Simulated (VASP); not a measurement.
A run of VASP 6.6.1:

INCAR

```
PREC = Accurate ; ENCUT = 520
EDIFF = 1E-6 ; ISMEAR = 0
SIGMA = 0.05 ; LREAL = False
LASPH = True ; NELM = 120
ALGO = Normal ; ISIF = 2
LWAVE = False ; LCHARG = False
LDIPOL = True ; IDIPOL = 3
DIPOL = 0.5 0.5 0.374 ; GGA = PE
IVDW = 12 ; NBANDS = 16
GGA_COMPAT = False ; NELMDL = -8
```

File KPOINTS:

```
Automatic mesh
0
Gamma
  9 9 1
```

POSCAR

```
AlN
1.0
    3.1214342214      0.0000000000      0.0000000000
   -1.5607171107      2.7032413320      0.0000000000
    0.0000000000      0.0000000000     17.5000000000
Al N
2 2
Direct
    0.3333333333      0.6666666667      0.2571428571
    0.5000000000      1.3333333333      0.4914285714
    0.6666666667      0.3333333333      0.2571428571
    0.1666666667      1.6666666667      0.4914285714
```

Potentials or basis: VASP PAW PBE potentials, release 64 (Al, N).

The run is started by

```bash
$ cat potpaw_PBE.64/Al/POTCAR potpaw_PBE.64/N/POTCAR > POTCAR
$ mpirun -np 1 vasp_std > vasp.out
```

Hardware: 1 thread of Intel Xeon 8259CL, with other jobs on the host.

Question: Estimate the wall time of this run.

Answer: It took 2.4 min on 1 thread of Intel Xeon 8259CL (shared host), peak memory 0.31 GiB. Counts: scf iterations 23, k points 41.
